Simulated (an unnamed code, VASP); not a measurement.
# Two plane-wave programs on FeIF

INCAR

```
ALGO = Normal
DIPOL = 0.5 0.5 0.305
EDIFF = 1E-7
ENCUT = 520
GGA = PE
IDIPOL = 3
ISIF = 2
ISMEAR = 0
LASPH = T
LCHARG = F
LDIPOL = T
LREAL = F
LWAVE = F
NBANDS = 18
NELM = 80
PREC = Accurate
SIGMA = 0.01
```

File KPOINTS:

```
k-points
0
Gamma
  12 12 1
```

POSCAR

```
FeIF
1.0
    3.5056680154      0.0000000000      0.0000000000
   -1.7528340077      3.0359975586      0.0000000000
    0.0000000000      0.0000000000     29.5474322416
Fe F I
1 1 1
Direct
    0.3333333333      0.6666666667      0.3065922896
    0.6666666667      0.3333333333      0.3478953564
    0.6666666667      0.3333333333      0.2592973413
```

Input for the unnamed code:

```yaml
crystal:
  lattice:
    - [3.5056680154, 0.0, 0.0]
    - [-1.7528340077, 3.0359975586, 0.0]
    - [0.0, 0.0, 29.5474322416]
  atoms:
    - { symbol: Fe, position: [0.3333333333, 0.6666666667, 0.3065922896] }
    - { symbol: F, position: [0.6666666667, 0.3333333333, 0.3478953564] }
    - { symbol: I, position: [0.6666666667, 0.3333333333, 0.2592973413] }
  periodic: [true, true, false]
kpoints:
  mp_grid: { grid: [12, 12, 1] }
  band_path:
    path:
      - [0.0, 0.0, 0.0]
      - [0.5, 0.0, 0.0]
      - [0.3333333333, 0.3333333333, 0.0]
      - [0.197917, 0.208333, 0.0]
      - [0.0, 0.328125, 0.0]
      - [0.0, 0.3333333333, 0.0]
    npoints: 1
hamiltonian:
  xc: pbe
scf:
  occupations: { method: fixed }
  n_extra_bands: 4
output:
  forces: true
  stress: true
  eigenvalues: true
```

Alike in both runs: task single point; functional PBE; k mesh 12 × 12 × 1; no spin polarisation.

|  | VASP | unnamed code |
| --- | --- | --- |
| version | VASP 6.6.1 | unnamed code |
| potentials or method | VASP PAW PBE potentials, release 64 (Fe, F, I) | plane waves, PAW |
| plane-wave cutoff (eV) | 520 | 420 |
| occupations | gaussian, width 0.01 eV | fixed |
| valence electrons in the cell | 22 | 40 |

The unnamed code gave:

* gap on the k mesh at the Fermi level (eV): 0.36
* rms of the force components (eV/Å): 0.163

Task: Estimate VASP's values.

Result: gap on the k mesh at the Fermi level (eV): 0.36; rms of the force components (eV/Å): 0.154.

Atom by atom the forces differ by 0.015 eV/Å (rms over components). VASP's potentials hold 22 valence electrons a cell and the unnamed code's 40, so a difference there can come from the potentials and not from the codes.

Spin-orbit coupling is off throughout.

Cost of the runs:

|  | unnamed code | VASP |
| --- | --- | --- |
| wall time | 12 s | not given |
| run on | 2 threads | 1 core |
| processor | Arm Neoverse V1 | Intel Xeon 6975P-C (Granite Rapids) |
| launch command | `dft run input.yaml --threads 2 --pin off --max-ram 2764MiB --backend cpu --events-out ev --progress --plain --runs-dir out` | `mpirun -np 1 vasp_std > vasp.out` |

Each time is that of a single run on a shared host, so it is rough. A time includes anything else that the run computed. The unnamed code was a development build. These times show the scale of the cost.
